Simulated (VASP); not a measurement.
# BP in VASP: single point with PBEsol+D4

Aim: the single point of BP with PBEsol+D4.

All numbers are computed with VASP 6.6.1; they aren't measurements. Logs are shortened: lines on timing, memory, paths and dates and some standing lists are left out, and cuts for length are marked.

## (1) The cell of the first run

The cell holds a slab with vacuum, 2 atoms: a = 3.190 Å, b = 3.190 Å, c = 21.400 Å, α = 90.00°, β = 90.00°, γ = 120.00°.

## (2) Single point, PBEsol+D4

The input, INCAR:

```
SYSTEM = BP
ALGO = Normal ; DIPOL = 0.5 0.5 0.659
EDIFF = 1E-6 ; ENCUT = 420
GGA = PS ; GGA_COMPAT = .FALSE.
IDIPOL = 3 ; ISIF = 2
ISMEAR = 0 ; IVDW = 13
LASPH = .TRUE. ; LCHARG = .FALSE.
LDIPOL = .TRUE. ; LREAL = .FALSE.
LWAVE = .FALSE. ; NBANDS = 11
NELM = 120 ; NELMDL = -8
PREC = Accurate ; SIGMA = 0.04
```

The input, KPOINTS:

```
k-points
0
G
  12 12 1
  0 0 0
```

The input, POSCAR:

```
BP
1.0
    3.1904866898      0.0000000000      0.0000000000
   -1.5952433449      2.7630425238      0.0000000000
    0.0000000000      0.0000000000     21.4000000000
B P
1 1
Direct
    0.3333333333      0.6666666667      0.6591004411
    0.6666666667      0.3333333333      0.6584734134
```

Potentials or basis: VASP PAW PBE potentials, release 64 (B, P).

On the command line:

```
cat potpaw_PBE.64/B/POTCAR potpaw_PBE.64/P/POTCAR > POTCAR
mpirun -np 1 vasp_std > vasp.out
```

OUTCAR:

```text
SYSTEM = BP
   EDIFF = 1E-6
   ENCUT = 420
   GGA = PS
   ISIF = 2
   ISMEAR = 0
   IVDW = 13
   LASPH = .TRUE.
   LREAL = .FALSE.
   NELM = 120
   NELMDL = -8
   PREC = Accurate

 ion  position               nearest neighbor table
   1  0.333  0.667  0.659-   2 1.84   2 1.84   2 1.84
   2  0.667  0.333  0.658-   1 1.84   1 1.84   1 1.84

  LATTYP: Found a hexagonal cell.
 ALAT       =     3.1904866898
 C/A-ratio  =     6.7074406135

  Lattice vectors:

 A1 = (   3.1904866898,   0.0000000000,   0.0000000000)
 A2 = (  -1.5952433449,   2.7630425238,   0.0000000000)
 A3 = (   0.0000000000,   0.0000000000,  21.4000000000)

Analysis of symmetry for initial positions (statically):
=====================================================================
 Subroutine PRICEL returns:
 Original cell was already a primitive cell.

 Routine SETGRP: Setting up the symmetry group for a
 hexagonal supercell.

 Subroutine GETGRP returns: Found  6 space group operations
 (whereof  6 operations were pure point group operations)
 out of a pool of 24 trial point group operations.

The static configuration has the point symmetry C_3v.

Analysis of symmetry for dynamics (positions and initial velocities):
=====================================================================
 Subroutine PRICEL returns:
 Original cell was already a primitive cell.

 Routine SETGRP: Setting up the symmetry group for a
 hexagonal supercell.

 Subroutine GETGRP returns: Found  6 space group operations
 (whereof  6 operations were pure point group operations)
 out of a pool of 24 trial point group operations.

The dynamic configuration has the point symmetry C_3v.

 Subroutine INISYM returns: Found  6 space group operations
 (whereof  6 operations are pure point group operations),
 and found     1 'primitive' translations

----------------------------------------------------------------------------------------

                                     Primitive cell

  volume of cell :     188.6506

  direct lattice vectors                    reciprocal lattice vectors
     3.190486690  0.000000000  0.000000000     0.313431804  0.180959937  0.000000000
    -1.595243345  2.763042524  0.000000000     0.000000000  0.361919873  0.000000000
     0.000000000  0.000000000 21.400000000     0.000000000  0.000000000  0.046728972

  length of vectors
     3.190486690  3.190486690 21.400000000     0.361919873  0.361919873  0.046728972

  position of ions in fractional coordinates (direct lattice)
     0.333333333  0.666666667  0.659100441
     0.666666667  0.333333333  0.658473413

  ion indices of the primitive-cell ions
   primitive index   ion index
                 1           1
                 2           2

----------------------------------------------------------------------------------------

 KPOINTS: k-points

Automatic generation of k-mesh.
 Grid dimensions read from file:
 generate k-points for:   12   12    1

 Generating k-lattice:

  Cartesian coordinates                     Fractional coordinates (reciprocal lattice)
     0.026119317  0.015079995  0.000000000     0.083333333  0.000000000  0.000000000
     0.000000000  0.030159989  0.000000000     0.000000000  0.083333333  0.000000000
     0.000000000  0.000000000  0.046728972     0.000000000  0.000000000  1.000000000

  Length of vectors
     0.030159989  0.030159989  0.046728972

  Shift w.r.t. Gamma in fractional coordinates (k-lattice)
     0.000000000  0.000000000  0.000000000

 Subroutine IBZKPT returns following result:
 ===========================================

 Found     19 irreducible k-points:

 Following reciprocal coordinates:
            Coordinates               Weight
  0.000000  0.000000  0.000000      1.000000
  0.083333 -0.000000  0.000000      6.000000
  0.166667 -0.000000  0.000000      6.000000
  0.250000  0.000000  0.000000      6.000000
  0.333333 -0.000000  0.000000      6.000000
  0.416667 -0.000000  0.000000      6.000000
[... 11 lines left out ...]
  0.333333  0.250000  0.000000     12.000000
  0.333333  0.333333  0.000000      2.000000
   k-points           NKPTS =     19   k-points in BZ     NKDIM =     19   number of bands    NBANDS=     11
   number of dos      NEDOS =    301   number of ions     NIONS =      2
   total plane-waves  NPLWV =  82944
   dimension x,y,z NGX =    24 NGY =   24 NGZ =  144
   dimension x,y,z NGXF=    48 NGYF=   48 NGZF=  288
   ions per type =               1   1
   NGX,Y,Z   is equivalent  to a cutoff of  12.51, 12.51, 11.19 a.u.
   NGXF,Y,Z  is equivalent  to a cutoff of  25.01, 25.01, 22.37 a.u.
 SYSTEM =  BP
   PREC   = accura    normal or accurate (medium, high low for compatibility)
   ISTART =      0    job   : 0-new  1-cont  2-samecut
   ICHARG =      2    charge: 1-file 2-atom 10-const
   ISPIN  =      1    spin polarized calculation?
   LNONCOLLINEAR =      F non collinear calculations
   LSORBIT =      F    spin-orbit coupling
   LASPH  =      T    aspherical Exc in radial PAW
   ENCUT  =  420.0 eV  30.87 Ry    5.56 a.u.   5.33  5.33 35.76*2*pi/ulx,y,z
   NELM   =    120;   NELMIN=  2; NELMDL= -8     # of ELM steps
   EDIFF  = 0.1E-05   stopping-criterion for ELM
   LREAL  =      F    real-space projection
   EDIFFG = 0.1E-04   stopping-criterion for IOM
   NSW    =      0    number of steps for IOM
   IBRION =     -1    ionic relax: 0-MD 1-quasi-New 2-CG
   NFREE  =      0    steps in history (QN), initial steepest desc. (CG)
   ISIF   =      2    stress and relaxation
   ISYM   =      2    0-nonsym 1-usesym 2-fastsym
   POTIM  = 0.5000    time-step for ionic-motion
   TEBEG  =    0.0;   TEEND  =   0.0 temperature during run
   PSTRESS=    0.0 pullay stress
   NELECT =       8.0000    total number of electrons
   NUPDOWN=      -1.0000    fix difference up-down
   EMIN   =  10.00;   EMAX   =-10.00  energy-range for DOS
   EFERMI =   0.00;   METHOD = LEGACY
   ISMEAR =     0;   SIGMA  =   0.04  broadening in eV -4-tet -1-fermi 0-gaus
   EFERMI_NEDOS =   21; number of points for ismear=-14 and -15
   IALGO  =     38    algorithm
   IMIX   =      4    mixing-type and parameters
     AMIX     =   0.40;   BMIX     =  1.00
     AMIX_MAG =   1.60;   BMIX_MAG =  1.00
  volume/ion in A,a.u.               =      94.33       636.54
  Fermi-wavevector in a.u.,A,eV,Ry     =   0.570890  1.078825  4.434341  0.325915
  Thomas-Fermi vector in A             =   1.611128
   LORBIT       =      0    0 simple, 1 ext, 2 COOP (PROOUT), +10 PAW based schemes
   GGA     = PS    functional components
   LHFCALC =     F    Hartree Fock is set to
   AEXX    =    0.0000 exact exchange contribution
   IVDW    =    13    specifies the selected vdW correction
   LEPSILON=     F    determine dielectric tensor
   LRPA    =     F    only Hartree local field effects (RPA)
 non-spin polarized calculation
 Gauss-broadening in eV      SIGMA  =   0.04
  energy-cutoff  :      420.00
  volume of cell :      188.65
 maximum number of plane-waves:      3731
 NGX is ok and might be reduce to    24
   NGX = 11   NGY = 11   NGZ = 71

 dipolmoment           0.000000      0.000000     -0.000000 electrons x Angstroem

 number of electron       8.0000000 magnetization

 dipolmoment           0.000000      0.000000      0.000361 electrons x Angstroem

 Free energy of the ion-electron system (eV)
  ---------------------------------------------------
  ext. energy  EPLUGINS =         0.00000000
  ---------------------------------------------------
  free energy    TOTEN  =       -12.70985861 eV

  energy without entropy =      -12.70985861  energy(sigma->0) =      -12.70985861

 E-fermi :  -3.4311     XC(G=0):  -2.0221

 val. band max:       -3.6323252838   @ k =   0.3333   0.3333   0.0000
 cond. band min:      -2.7719044505   @ k =   0.3333   0.3333   0.0000
 fundamental gap:      0.8604208332
 Fermi energy:        -3.4311096457

 k-point     1 :       0.0000    0.0000    0.0000
  band No.  band energies     occupation
      1     -17.4092      2.00000
      2      -7.8895      2.00000
      3      -5.2385      2.00000
      4      -5.2385      2.00000
      5       0.1794      0.00000
      6       1.0655      0.00000
      7       1.0655      0.00000
      8       1.3558      0.00000
      9       1.5642      0.00000
     10       2.2307      0.00000
     11       2.4573      0.00000

 k-point     2 :       0.0833   -0.0000    0.0000
  band No.  band energies     occupation
      1     -17.3018      2.00000
      2      -7.7728      2.00000
      3      -5.7784      2.00000
      4      -5.4499      2.00000
      5       0.2965      0.00000
      6       0.8863      0.00000
      7       1.4897      0.00000
      8       1.5069      0.00000
      9       1.7058      0.00000
     10       2.5905      0.00000
     11       2.6352      0.00000

 k-point     3 :       0.1667   -0.0000    0.0000
  band No.  band energies     occupation
      1     -16.9824      2.00000
      2      -7.4251      2.00000
      3      -7.0543      2.00000
      4      -5.9361      2.00000
      5       0.3638      0.00000
      6       0.7859      0.00000
      7       1.8890      0.00000
      8       2.1170      0.00000
      9       2.6777      0.00000
     10       2.9779      0.00000
     11       3.1832      0.00000
[... 197 lines left out ...]
 k-point    18 :       0.3333    0.2500    0.0000
  band No.  band energies     occupation
      1     -14.1576      2.00000
      2     -11.4840      2.00000
      3      -9.5600      2.00000
      4      -4.1496      2.00000
      5      -2.2989      0.00000
      6       2.9168      0.00000
      7       3.0388      0.00000
      8       4.4716      0.00000
      9       5.5873      0.00000
     10       6.4562      0.00000
     11       6.6140      0.00000

 k-point    19 :       0.3333    0.3333    0.0000
  band No.  band energies     occupation
      1     -13.8926      2.00000
      2     -11.5411      2.00000
      3     -10.0159      2.00000
      4      -3.6323      2.00000
      5      -2.7719      0.00000
      6       2.6646      0.00000
      7       3.7732      0.00000
      8       4.8580      0.00000
      9       6.1168      0.00000
     10       7.1698      0.00000
     11       7.2771      0.00000

------------------------ aborting loop because EDIFF is reached ----------------------------------------

 vacuum level on the upper side and lower side of the slab       (xc-potential included)        -0.096        -0.093

  DFT-D4 for vdW energy calculation

  Edisp (eV):   -0.13992

  FORCE on cell =-STRESS in cart. coord.  units (eV):
  Direction    XX          YY          ZZ          XY          YZ          ZX
  --------------------------------------------------------------------------------------
  -------------------------------------------------------------------------------------
  Total       0.18774     0.18774    -0.00540     0.00000    -0.00000     0.00000
  in kB       1.59445     1.59445    -0.04583     0.00000    -0.00000     0.00000
  external pressure =        1.05 kB  Pullay stress =        0.00 kB

 VOLUME and BASIS-vectors are now :
 -----------------------------------------------------------------------------
  energy-cutoff  :      420.00
  volume of cell :      188.65
      direct lattice vectors                 reciprocal lattice vectors
     3.190486690  0.000000000  0.000000000     0.313431804  0.180959937  0.000000000
    -1.595243345  2.763042524  0.000000000     0.000000000  0.361919873  0.000000000
     0.000000000  0.000000000 21.400000000     0.000000000  0.000000000  0.046728972

 POSITION                                       TOTAL-FORCE (eV/Angst)
 -----------------------------------------------------------------------------------
     -0.00000      1.84203     14.10475         0.000000      0.000000     -0.035217
      1.59524      0.92101     14.09133        -0.000000     -0.000000      0.035217
 -----------------------------------------------------------------------------------
    total drift:                               -0.000000      0.000000      0.000007

  FREE ENERGIE OF THE ION-ELECTRON SYSTEM (eV)
  ---------------------------------------------------
  free  energy   TOTEN  =       -12.8497744013 eV

  energy  without entropy=      -12.8497744013  energy(sigma->0) =      -12.84977440

 vacuum level on the upper side and lower side of the slab         1.388         1.383
```

Wall time 36 s (1 thread of AMD EPYC 9R45 (Zen 5), shared host); peak memory 0.23 GiB.

What came out:

| Quantity | Value |
| --- | --- |
| Free energy | -12.8498 eV |
| Largest force | 0.035 eV/Å |
| Band gap on the k mesh | 0.86 eV |
| Dispersion energy per atom | -0.070 eV |

Forces on the atoms (eV/Å):
```
B    0.000  0.000 -0.035
P    0.000  0.000  0.035
```

Caveat: the PAW data sets were made with another functional, which shifts forces and pressure a little.
